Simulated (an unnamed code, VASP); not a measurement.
**Two plane-wave programs on SrOs**

```
CELL_PARAMETERS angstrom
5.74397 0.00000 0.00000
0.00000 5.74397 0.00000
0.00000 0.00000 5.74397
ATOMIC_POSITIONS crystal
Sr 0.15750 0.15750 0.15750
Sr 0.34250 0.84250 0.65750
Sr 0.65750 0.34250 0.84250
Sr 0.84250 0.65750 0.34250
Os 0.85397 0.85397 0.85397
Os 0.64603 0.14603 0.35397
Os 0.35397 0.64603 0.14603
Os 0.14603 0.35397 0.64603
```

Alike in both runs: functional PBE; k mesh 8 × 8 × 8; occupations gaussian, width 0.1 eV; no spin polarisation.

The unnamed code relaxed the structure, and its values are those at the end. VASP's run is a single point on that final structure, the one shown.

|  | VASP | unnamed code |
| --- | --- | --- |
| version | VASP 6.6.1 | unnamed code |
| potentials or method | VASP PAW PBE potentials, release 64 (Sr_sv, Os) | scalar-relativistic, plane waves, PAW |
| plane-wave cutoff (eV) | 520 | 420 |
| valence electrons in the cell | 72 | 104 |

The unnamed code gave:

- gap on the k mesh at the Fermi level (eV): none
- pressure (GPa): 0.0
- rms of the force components (eV/Å): 0.001

Q: What did VASP give for the same quantities?

A: gap on the k mesh at the Fermi level (eV): none; pressure (GPa): 0.3; rms of the force components (eV/Å): 0.008.

A gap of «none» marks a metal or a gap that the smearing closes. VASP's potentials hold 72 valence electrons a cell and the unnamed code's 104, so a difference there can come from the potentials and not from the codes.

Neither program's run includes spin-orbit coupling.

How long it took:

- unnamed code: 223 s of wall time on 1 thread of an Arm Neoverse V2, started by `dft run input.yaml --threads 1 --pin off --max-ram 2560MiB --backend cpu --events-out ev --progress --plain --runs-dir out`.

Each time is that of a single run on a host shared with other jobs, which can slow it. The unnamed code's time covers its whole relaxation, of 4 steps. The unnamed code was a development build.
